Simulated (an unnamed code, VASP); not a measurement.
# Hf4Te: VASP beside the unnamed code

Contents of INCAR:

```
ALGO     = Fast           # electronic algorithm
EDIFF    = 1E-6           # SCF threshold, eV
EDIFFG   = -0.04          # ionic threshold
ENCUT    = 600            # plane-wave cutoff, eV
GGA      = PE             # functional
IBRION   = 2              # ionic algorithm
ISIF     = 3              # what is computed and relaxed
ISMEAR   = 0              # smearing method
LASPH    = T              # aspherical terms in the spheres
LCHARG   = F              # write CHGCAR
LREAL    = F              # projectors in reciprocal space
LWAVE    = F              # write WAVECAR
NELM     = 80             # most SCF steps
NSW      = 90             # ionic steps
PREC     = Accurate       # precision mode
SIGMA    = 0.1            # smearing width, eV
```

File KPOINTS:

```
k-points
0
Gamma
  6 6 6
```

The input POSCAR:

```
Hf4Te
1.0
   -2.4106620700      2.4106620700      4.5579502700
    2.4106620700     -2.4106620700      4.5579502700
    2.4106620700      2.4106620700     -4.5579502700
Hf Te
4 1
Direct
    0.2450000000      0.2450000000      0.0000000000
    0.7550000000      0.7550000000      0.0000000000
    0.5000000000      0.0000000000      0.5000000000
    0.0000000000      0.5000000000      0.5000000000
    0.0000000000      0.0000000000      0.0000000000
```

Input for the unnamed code:

```yaml
crystal:
  lattice:
    - [-2.41066207, 2.41066207, 4.55795027]
    - [2.41066207, -2.41066207, 4.55795027]
    - [2.41066207, 2.41066207, -4.55795027]
  atoms:
    - { symbol: Hf, position: [0.245, 0.245, 0.0] }
    - { symbol: Hf, position: [0.755, 0.755, 0.0] }
    - { symbol: Hf, position: [0.5, 0.0, 0.5] }
    - { symbol: Hf, position: [0.0, 0.5, 0.5] }
    - { symbol: Te, position: [0.0, 0.0, 0.0] }
basis:
  ecutwfc: 420
kpoints:
  mp_grid: { grid: [6, 6, 6] }
hamiltonian:
  xc: pbe
scf:
  occupations: { method: gaussian, width: 0.1 }
  lower_state_search: "off"
output:
  forces: true
  stress: true
  eigenvalues: true
relax:
  adjacent_minimum: "off"
  f_tol: 0.04
  max_steps: 70
  cell: { stress_tol: 0.4 }
```

Change from the starting cell: species swapped into the PbF4 type (I4/mmm, No. 139).

Alike in both runs: task relaxation of cell and atoms; functional PBE; k mesh 6 × 6 × 6; occupations gaussian, width 0.1 eV; no spin polarisation.

|  | VASP | unnamed code |
| --- | --- | --- |
| version | VASP 6.6.1 | unnamed code |
| potentials or method | VASP PAW PBE potentials, release 64 (Hf_pv, Te), cutoff 600 eV | scalar-relativistic, plane waves, PAW |
| valence electrons in the cell | 46 | 120 |

The unnamed code gave:

* gap on the k mesh at the Fermi level, each at its own relaxed structure (eV): none
* relaxed volume (Å³/atom): 25.05
* relaxed cell length with the largest relative difference (Å): 5.721

Question: What did VASP give for the same quantities?

Answer: gap on the k mesh at the Fermi level, each at its own relaxed structure (eV): none; relaxed volume (Å³/atom): 25.05; relaxed cell length with the largest relative difference (Å): 5.717.

A gap of «none» marks a metal or a gap that the smearing closes. VASP's potentials hold 46 valence electrons a cell and the unnamed code's 120, so a difference there can come from the potentials and not from the codes.

Neither program's run includes spin-orbit coupling. Noted on VASP's run: the volume moved by over 15 %.

Cost of the runs:

|  | VASP | unnamed code |
| --- | --- | --- |
| wall time | not given | 190 s |
| run on | 1 core | 1 thread |
| processor | Intel Xeon 6975P-C (Granite Rapids) | Arm Neoverse V2 |
| launch command | `mpirun -np 1 vasp_std > vasp.out` | `dft run input.yaml --threads 1 --pin off --max-ram 2560MiB --backend cpu --events-out ev --progress --plain --runs-dir out` |

Each run was timed once on a shared host, so it is rough. The unnamed code's time covers its whole relaxation, of 9 steps. The unnamed code was a development build.
